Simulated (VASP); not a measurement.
Input of a VASP 6.6.1 run:

File POSCAR:

```
Si
1.0
    2.6391948715      0.0000000000      0.0000000000
   -1.3195974358      2.2856098043      0.0000000000
    0.0000000000      0.0000000000      4.4848601726
Si
2
Direct
    0.3333333333      0.6666666667      0.2500000000
    0.6666666667      0.3333333333      0.7500000000
```

File INCAR.step1:

```
ALGO = Normal ; EDIFF = 1E-4
ENCUT = 520 ; GGA = PE
ISMEAR = 0 ; LASPH = True
LCHARG = False ; LREAL = False
LWAVE = True ; NBANDS = 11
NELM = 100 ; PREC = Accurate
SIGMA = 0.15
```

The input INCAR.step2:

```
ALGO = Normal ; EDIFF = 1E-7
ENCUT = 520 ; ISIF = 2
ISMEAR = 0 ; ISTART = 1
LASPH = True ; LCHARG = False
LMIXTAU = True ; LREAL = False
LWAVE = False ; METAGGA = R2SCAN
NBANDS = 11 ; NELM = 100
PREC = Accurate ; SIGMA = 0.15
```

Contents of KPOINTS:

```
k-points
0
Gamma
  24 24 14
```

Potentials or basis: VASP PAW PBE potentials, release 64 (Si).

Launch:

```sh
$ cat potpaw_PBE.64/Si/POTCAR > POTCAR
$ cp INCAR.step1 INCAR
$ mpirun -np 1 vasp_std > vasp.out
$ cp INCAR.step2 INCAR
$ mpirun -np 1 vasp_std > vasp.out
```

**Question.** What does it give for the band gap on the k mesh?

**Answer.** Zero (bands 4 and 5 overlap by 14.23 eV).

**Question.** Estimate the pressure.

**Answer.** 1.2 GPa.

Stress tensor (GPa, compression positive):
```
0.88 0.00 0.00
0.00 0.88 0.00
0.00 0.00 1.90
```

Caveat: the cell differs from its parent crystal (strain +0.000 along x and y, -0.015 along z); the PAW data sets were made with another functional, which shifts forces and pressure a little.

Time and hardware: the r2SCAN single point behind this (2 atoms in its input) took 4.7 min on one MPI rank of Intel Xeon Platinum 8488C (Sapphire Rapids). The host was shared with other jobs, which can slow a run.
